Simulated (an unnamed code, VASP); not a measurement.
**LiH in VASP and in the unnamed code**

File POSCAR:

```
LiH
1.0
    2.5016587112      0.0000000000      0.0000000000
    0.0000000000      2.5016587112      0.0000000000
    0.0000000000      0.0000000000      2.5016587112
Li H
1 1
Direct
    0.0000000000      0.0000000000      0.0000000000
    0.5000000000      0.5000000000      0.5000000000
```

The input INCAR.step1:

```
SYSTEM = LiH
ALGO = Normal ; EDIFF = 1E-5
ENCUT = 830 ; GGA = PE
GGA_COMPAT = .False. ; ISMEAR = 0
LASPH = .True. ; LCHARG = .False.
LREAL = .False. ; LWAVE = .True.
NBANDS = 9 ; NELM = 120
PREC = Accurate ; SIGMA = 0.05
```

Contents of INCAR.step2:

```
SYSTEM = LiH
ALGO = Normal ; EDIFF = 1E-6
ENCUT = 830 ; GGA_COMPAT = .False.
ISIF = 2 ; ISMEAR = 0
ISTART = 1 ; LASPH = .True.
LCHARG = .False. ; LMIXTAU = .True.
LREAL = .False. ; LWAVE = .False.
METAGGA = R2SCAN ; NBANDS = 9
NELM = 120 ; PREC = Accurate
SIGMA = 0.05
```

File KPOINTS:

```
k-points
0
Gamma
  8 8 8
  0 0 0
```

Input for the unnamed code:

```yaml
crystal:
  lattice:
    - [2.5016587112, 0.0, 0.0]
    - [0.0, 2.5016587112, 0.0]
    - [0.0, 0.0, 2.5016587112]
  atoms:
    - { symbol: Li, position: [0.0, 0.0, 0.0] }
    - { symbol: H, position: [0.5, 0.5, 0.5] }
kpoints:
  mp_grid: { grid: [8, 8, 8] }
hamiltonian:
  xc: r2scan
scf:
  occupations: { method: gaussian, width: 0.05 }
  n_extra_bands: 4
output:
  forces: true
  stress: true
  eigenvalues: true
```

Alike in both runs: task single point; functional r2SCAN; k mesh 8 × 8 × 8; occupations gaussian, width 0.05 eV; no spin polarisation.

```csv
,VASP,unnamed code
version,VASP 6.6.1,unnamed code
potentials or method,"VASP PAW PBE potentials, release 64 (Li_sv, H)",plane waves
plane-wave cutoff (eV),830,500
valence electrons in the cell,4,4
```

The unnamed code gave:

```
gap on the k mesh at the Fermi level (eV) : 1.12
pressure (GPa)                            : 0.0
```

Problem. What did VASP give for the same quantities?

Solution. gap on the k mesh at the Fermi level (eV): 1.28; pressure (GPa): 0.0.

VASP's potentials were made for PBE, not for r2SCAN.

How long it took:

|  | VASP | unnamed code |
| --- | --- | --- |
| wall time | not given | 0.42 s |
| run on | 1 core | 4 threads |
| processor | Intel Xeon 8259CL | Arm Neoverse V1 |
| launch command | `mpirun -np 1 vasp_std > vasp.out` | `dft run input.yaml --threads 4 --pin off --max-ram 3686MiB --backend cpu --events-out ev --progress --plain --runs-dir out` |

Each run was timed once on a shared host, so it is rough. A time includes anything else that the run computed. The unnamed code was a development build.
